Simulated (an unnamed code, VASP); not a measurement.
**One calculation of LiBr, two programs**

```xyz
2
Lattice="0.0000 2.6889 2.6889 2.6889 0.0000 2.6889 2.6889 2.6889 0.0000" Properties=species:S:1:pos:R:3 pbc="T T T"
Li    0.0000    0.0000    0.0000
Br    2.6889    2.6889    2.6889
```

Alike in both runs: functional PBE; dispersion D3(BJ); k mesh 8 × 8 × 8; occupations gaussian, width 0.02 eV; no spin polarisation.

The unnamed code relaxed the structure, and its values are those at the end. VASP's run is a single point on that final structure, the one shown.

|  | VASP | unnamed code |
| --- | --- | --- |
| version | VASP 6.6.1 | unnamed code |
| potentials or method | VASP PAW PBE potentials, release 64 (Li_sv, Br) | scalar-relativistic, plane waves, PAW |
| plane-wave cutoff (eV) | 750 | 420 |
| valence electrons in the cell | 10 | 10 |

```csv
,VASP,unnamed code,unnamed code less VASP
gap on the k mesh at the Fermi level (eV),5.26,5.25,-0.003
least direct gap on the mesh (eV),5.26,5.25,-0.003
pressure (GPa),0.0,0.0,+0.06
```

Cost of the runs:

- unnamed code: 5.5 s of wall time on 1 thread of an Intel Xeon at 2.7 GHz, started by `dft run input.yaml --threads 1 --pin off --max-ram 2560MiB --backend cpu --events-out ev --progress --plain --runs-dir out`.

Each run was timed once on a shared host, so it is rough. The unnamed code's time covers its whole relaxation, of 3 steps. The unnamed code was a development build.
